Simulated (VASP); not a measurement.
# BP in VASP: single point with PBE+D3(BJ)

Aim: the single point of BP with PBE+D3(BJ).

Program: VASP 6.6.1. These are calculated values, not measurements. Logs are shortened: lines on timing, memory, paths and dates and some standing lists are left out, and cuts for length are marked.

### Step 1. The cell of the first run

The cell holds a slab with vacuum, 2 atoms: a = 3.206 Å, b = 3.206 Å, c = 17.500 Å, α = 90.00°, β = 90.00°, γ = 120.00°.

### Step 2. Single point, PBE+D3(BJ)

Input file INCAR:

```
PREC = Accurate ; ENCUT = 420
EDIFF = 1E-6 ; ISMEAR = 0
SIGMA = 0.05 ; LREAL = F
LASPH = T ; NELM = 120
ALGO = Normal ; ISIF = 2
LWAVE = F ; LCHARG = T
LDIPOL = T ; IDIPOL = 3
DIPOL = 0.5 0.5 0.257 ; GGA = PE
IVDW = 12 ; LELF = T
LVHAR = T ; LVACPOTAV = T
ISYM = 0 ; NBANDS = 11
GGA_COMPAT = F ; NELMDL = -8
```

Input file KPOINTS:

```
regular mesh
0
Gamma
  9 9 1
```

Input file POSCAR:

```
BP
1.0
    3.2059829824      0.0000000000      0.0000000000
   -1.6029914912      2.7764627069      0.0000000000
    0.0000000000      0.0000000000     17.5000000000
B P
1 1
Direct
    0.3333333333      0.6666666667      0.2571428571
    0.6666666667      0.3333333333      0.2571428571
```

Potentials or basis: VASP PAW PBE potentials, release 64 (B, P).

The run is started by

```sh
$ cat potpaw_PBE.64/B/POTCAR potpaw_PBE.64/P/POTCAR > POTCAR
$ mpirun -np 1 vasp_std > vasp.out
```

OUTCAR:

```text
PREC = Accurate
   ENCUT = 420
   EDIFF = 1E-6
   ISMEAR = 0
   LREAL = F
   LASPH = T
   NELM = 120
   ISIF = 2
   GGA = PE
   IVDW = 12
   ISYM = 0
   NELMDL = -8
 IVDW          = 12

 ion  position               nearest neighbor table
   1  0.333  0.667  0.257-   2 1.85   2 1.85   2 1.85
   2  0.667  0.333  0.257-   1 1.85   1 1.85   1 1.85

IMPORTANT INFORMATION: All symmetrisations will be switched off!
NOSYMM: (Re-)initialisation of all symmetry stuff for point group C_1.

----------------------------------------------------------------------------------------

                                     Primitive cell

  volume of cell :     155.7726

  direct lattice vectors                    reciprocal lattice vectors
     3.205982982  0.000000000  0.000000000     0.311916815  0.180085257  0.000000000
    -1.602991491  2.776462707  0.000000000     0.000000000  0.360170514  0.000000000
     0.000000000  0.000000000 17.500000000     0.000000000  0.000000000  0.057142857

  length of vectors
     3.205982982  3.205982982 17.500000000     0.360170514  0.360170514  0.057142857

  position of ions in fractional coordinates (direct lattice)
     0.333333333  0.666666667  0.257142857
     0.666666667  0.333333333  0.257142857

  ion indices of the primitive-cell ions
   primitive index   ion index
                 1           1
                 2           2

----------------------------------------------------------------------------------------

 KPOINTS: regular mesh

Automatic generation of k-mesh.
 Grid dimensions read from file:
 generate k-points for:    9    9    1

 Generating k-lattice:

  Cartesian coordinates                     Fractional coordinates (reciprocal lattice)
     0.034657424  0.020009473  0.000000000     0.111111111 -0.000000000  0.000000000
     0.000000000  0.040018946  0.000000000     0.000000000  0.111111111  0.000000000
     0.000000000  0.000000000  0.057142857     0.000000000  0.000000000  1.000000000

  Length of vectors
     0.040018946  0.040018946  0.057142857

  Shift w.r.t. Gamma in fractional coordinates (k-lattice)
     0.000000000  0.000000000  0.000000000

 Subroutine IBZKPT returns following result:
 ===========================================

 Found     41 irreducible k-points:

 Following reciprocal coordinates:
[... 54 lines left out ...]
   PSTRESS=    0.0 pullay stress
   NELECT =       8.0000    total number of electrons
   NUPDOWN=      -1.0000    fix difference up-down
   EMIN   =  10.00;   EMAX   =-10.00  energy-range for DOS
   EFERMI =   0.00;   METHOD = LEGACY
   ISMEAR =     0;   SIGMA  =   0.05  broadening in eV -4-tet -1-fermi 0-gaus
   EFERMI_NEDOS =   21; number of points for ismear=-14 and -15
   IALGO  =     38    algorithm
   IMIX   =      4    mixing-type and parameters
     AMIX     =   0.40;   BMIX     =  1.00
     AMIX_MAG =   1.60;   BMIX_MAG =  1.00
  volume/ion in A,a.u.               =      77.89       525.60
  Fermi-wavevector in a.u.,A,eV,Ry     =   0.608519  1.149935  5.038182  0.370296
  Thomas-Fermi vector in A             =   1.663379
   LORBIT       =      0    0 simple, 1 ext, 2 COOP (PROOUT), +10 PAW based schemes
   GGA     = PE    functional components
   LHFCALC =     F    Hartree Fock is set to
   AEXX    =    0.0000 exact exchange contribution
   IVDW    =    12    specifies the selected vdW correction
   LEPSILON=     F    determine dielectric tensor
   LRPA    =     F    only Hartree local field effects (RPA)
 non-spin polarized calculation
 Gauss-broadening in eV      SIGMA  =   0.05
  energy-cutoff  :      420.00
  volume of cell :      155.77
 maximum number of plane-waves:      3119
 NGX is ok and might be reduce to    24
   NGX = 11   NGY = 11   NGZ = 59

 dipolmoment           0.000000      0.000000     -0.000001 electrons x Angstroem

 number of electron       8.0000001 magnetization

 dipolmoment           0.000000      0.000000      0.000001 electrons x Angstroem

 Free energy of the ion-electron system (eV)
  ---------------------------------------------------
  ext. energy  EPLUGINS =         0.00000000
  ---------------------------------------------------
  free energy    TOTEN  =       -12.16985446 eV

  energy without entropy =      -12.16985446  energy(sigma->0) =      -12.16985446

 E-fermi :  -3.0502     XC(G=0):  -2.4451

 val. band max:       -3.2775381409   @ k =   0.3333   0.3333   0.0000
 cond. band min:      -2.3795767856   @ k =   0.3333   0.3333   0.0000
 fundamental gap:      0.8979613553
 Fermi energy:        -3.0502265885

 k-point     1 :       0.0000    0.0000    0.0000
  band No.  band energies     occupation
      1     -16.9838      2.00000
      2      -7.4403      2.00000
      3      -4.9189      2.00000
      4      -4.9189      2.00000
      5       0.4795      0.00000
      6       1.4082      0.00000
      7       1.4082      0.00000
      8       1.6603      0.00000
      9       2.0151      0.00000
     10       2.4660      0.00000
     11       3.5067      0.00000
[... 309 lines left out ...]
 k-point    24 :      -0.1111    0.4444    0.0000
  band No.  band energies     occupation
      1     -14.7328      2.00000
      2     -10.5554      2.00000
      3      -7.4395      2.00000
      4      -4.9673      2.00000
      5      -0.7486      0.00000
      6       0.7178      0.00000
      7       3.4405      0.00000
      8       4.5555      0.00000
      9       5.1287      0.00000
     10       5.7202      0.00000
     11       5.9123      0.00000

 [... further k-points ...]

------------------------ aborting loop because EDIFF is reached ----------------------------------------

 Edisp (eV)   -0.25746

 E8    (eV) :    -0.1012

  FORCE on cell =-STRESS in cart. coord.  units (eV):
  Direction    XX          YY          ZZ          XY          YZ          ZX
  --------------------------------------------------------------------------------------
  -------------------------------------------------------------------------------------
  Total      -0.04656    -0.04656    -0.00558     0.00000     0.00000    -0.00000
  in kB      -0.47889    -0.47889    -0.05744     0.00002     0.00000    -0.00000
  external pressure =       -0.34 kB  Pullay stress =        0.00 kB

 VOLUME and BASIS-vectors are now :
 -----------------------------------------------------------------------------
  energy-cutoff  :      420.00
  volume of cell :      155.77
      direct lattice vectors                 reciprocal lattice vectors
     3.205982982  0.000000000  0.000000000     0.311916815  0.180085257  0.000000000
    -1.602991491  2.776462707  0.000000000     0.000000000  0.360170514  0.000000000
     0.000000000  0.000000000 17.500000000     0.000000000  0.000000000  0.057142857

 POSITION                                       TOTAL-FORCE (eV/Angst)
 -----------------------------------------------------------------------------------
     -0.00000      1.85098      4.50000         0.000000      0.000000      0.000102
      1.60299      0.92549      4.50000        -0.000000     -0.000000     -0.000102
 -----------------------------------------------------------------------------------
    total drift:                                0.000000      0.000000     -0.000197

  FREE ENERGIE OF THE ION-ELECTRON SYSTEM (eV)
  ---------------------------------------------------
  free  energy   TOTEN  =       -12.4273117417 eV

  energy  without entropy=      -12.4273117417  energy(sigma->0) =      -12.42731174

 vacuum level on the upper side and lower side of the slab         1.842         1.842
```

Wall time 1.7 min (1 thread of Intel Xeon 8481C, shared host); peak memory 0.26 GiB.

What came out:

* Free energy: -12.4273 eV
* Band gap on the k mesh: 0.90 eV
* Dispersion energy per atom: -0.129 eV

Levels at points of the mesh, in eV from the valence-band top:
| k point | band 1 | band 2 | band 3 | band 4 | band 5 | band 6 | band 7 | band 8 |
| --- | --- | --- | --- | --- | --- | --- | --- | --- |
| (0.00, 0.00, 0.00) | -13.71 | -4.16 | -1.64 | -1.64 | 3.76 | 4.69 | 4.69 | 4.94 |
